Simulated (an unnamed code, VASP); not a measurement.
## One calculation of ZrSiO4, two programs

```
Zr Si O
1.0
    -6.61617    0.00000    0.00000
     0.00000    6.61617    0.00000
     3.30809   -3.30809   -8.96541
Zr Si O
6 6 24
Direct
  0.00222 0.00014 0.00079
  0.33556 0.33343 0.66746
  0.66889 0.66677 0.33412
  0.25220 0.75012 0.50079
  0.58557 0.08343 0.16746
  0.91889 0.41679 0.83413
  0.83552 0.83345 0.66746
  0.16890 0.16680 0.33412
  0.50223 0.50009 0.00079
  0.75225 0.25012 0.50079
  0.08557 0.58348 0.16746
  0.41888 0.91676 0.83412
  0.89573 0.70922 0.78798
  0.22906 0.04255 0.45464
  0.56241 0.37585 0.12131
  0.62798 0.31031 0.62129
  0.96132 0.64365 0.28797
  0.29465 0.97693 0.95465
  0.99699 0.31045 0.62132
  0.33032 0.64380 0.28798
  0.66364 0.97710 0.95464
  0.22920 0.41155 0.45464
  0.56257 0.74485 0.12131
  0.89588 0.07821 0.78797
  0.95976 0.77314 0.54693
  0.29316 0.10650 0.21361
  0.62648 0.43979 0.88028
  0.69196 0.37434 0.38026
  0.02527 0.70771 0.04694
  0.35854 0.04100 0.71360
  0.69204 0.00535 0.38027
  0.02536 0.33872 0.04694
  0.35864 0.67200 0.71360
  0.92414 0.10658 0.21359
  0.25748 0.43988 0.88027
  0.59076 0.77322 0.54694
```

Alike in both runs: functional PBEsol; k mesh 2 × 2 × 2; occupations gaussian, width 0.02 eV; no spin polarisation.

The unnamed code relaxed the structure, and its values are those at the end. VASP's run is a single point on that final structure, the one shown.

|  | VASP | unnamed code |
| --- | --- | --- |
| version | VASP 6.6.1 | unnamed code |
| potentials or method | VASP PAW PBE potentials, release 64 (Zr_sv, Si, O), cutoff 600 eV | scalar-relativistic, plane waves, PAW |
| valence electrons in the cell | 240 | 240 |

|  | VASP | unnamed code | unnamed code less VASP |
| --- | --- | --- | --- |
| gap on the k mesh at the Fermi level (eV) | 4.72 | 4.72 | 0.000 |
| least direct gap on the mesh (eV) | 4.95 | 4.94 | -0.007 |
| rms of the force components (eV/Å) | 0.036 | 0.001 | -0.0360 |

VASP's potentials were made for PBE, not for PBEsol.

The k mesh is coarse, so the values compare programs but aren't converged.

Run times:

- unnamed code: 29 s of wall time on 8 threads of an Arm Neoverse V1, started by `dft run input.yaml --threads 8 --pin off --max-ram 16384MiB --backend cpu --events-out ev --progress --plain --runs-dir out`.

Each run was timed once on a host shared with other jobs, which can slow it. The unnamed code's time covers its whole relaxation, of 5 steps. The unnamed code was a development build. These times show the scale of the cost.
